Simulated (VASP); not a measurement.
AgF, 2 atoms in the cell. It takes space group Pm-3m (No. 221, cubic). The conventional cell has a = 2.976 Å, b = 2.976 Å, c = 2.976 Å, α = 90.00°, β = 90.00°, γ = 90.00°. Ag (site symmetry m-3m) has 8 F at 2.58 Å and 6 Ag at 2.98 Å within 3.4 Å. Within 3.4 Å of F (site symmetry m-3m) lie 8 Ag at 2.58 Å and 6 F at 2.98 Å. 

- Program: VASP 6.6.1
- Task: single point
- Functional: HSE06
- Potentials or basis: VASP PAW PBE potentials, release 64 (Ag, F)
- Cutoff: 520 eV
- k mesh: 4 × 4 × 4
- Occupations: fermi-dirac, width 0.02 eV
- Spin: no spin polarisation
- Dipole correction: no
- Grid for exact exchange (PRECFOCK): Normal
- Further INCAR settings: ALGO = Normal; EDIFF = 1e-06; NBANDS = 16
- Share of exact exchange: 0.25
- Screening parameter: 0.2079 1/Å

Potentials or basis: VASP PAW PBE potentials, release 64 (Ag, F).

Launch:

```sh
$ cat potpaw_PBE.64/Ag/POTCAR potpaw_PBE.64/F/POTCAR > POTCAR
$ cp INCAR.step1 INCAR
$ mpirun -np 1 vasp_std > vasp.out
$ cp INCAR.step2 INCAR
$ mpirun -np 1 vasp_std > vasp.out
```

Hardware: 1 thread of Intel Xeon 8481C (shared host).

Q: How long does it take, and how much memory?

A: Wall time 4.2 min on 1 thread of Intel Xeon 8481C (shared host), peak memory 0.25 GiB. Counts: k points 10.
